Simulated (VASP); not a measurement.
Si2W (MoSi2 type): single point with PBEsol

The system is Si2W (MoSi2 type).

```
CELL_PARAMETERS angstrom
-1.56608 1.56608 3.84041
1.56608 -1.56608 3.84041
1.56608 1.56608 -3.84041
ATOMIC_POSITIONS crystal
W 0.00000 0.00000 0.00000
Si 0.33354 0.33354 0.00000
Si 0.66646 0.66646 0.00000
```

```yaml
Program: VASP 6.6.1
Task: single point
Functional: PBEsol
Potentials_or_basis: VASP PAW PBE potentials, release 64 (W_sv, Si)
Cutoff: 520 eV
k_mesh: 15 × 15 × 15
Occupations: fermi-dirac, width 0.05 eV
Spin: no spin polarisation
```

* Pressure: 16.8 GPa
* Largest force: 0.006 eV/Å
* Band gap on the k mesh: zero (bands 11 and 12 overlap by 1.41 eV)

Forces in eV/Å, atoms in the order of the input:
```
W    0.000  0.000  0.000
Si   0.000  0.000 -0.006
Si   0.000  0.000  0.006
```

Levels at points of the mesh, in eV from the Fermi level:
```tsv
k point	band 8	band 9	band 10	band 11	band 12	band 13	band 14	band 15
(0.00, 0.00, 0.00)	-3.71	-3.05	-3.05	0.72	2.59	3.22	3.40	3.40
```

Wall time 2.5 min on 1 thread of AMD EPYC 9R45 96-Core Processor (Zen 5), with other jobs on the host, peak memory 0.31 GiB.

Caveat: the cell stands under pressure; the PAW data sets were made with another functional, which shifts forces and pressure a little; spin-orbit coupling is left out, which moves the levels of the heavy elements.
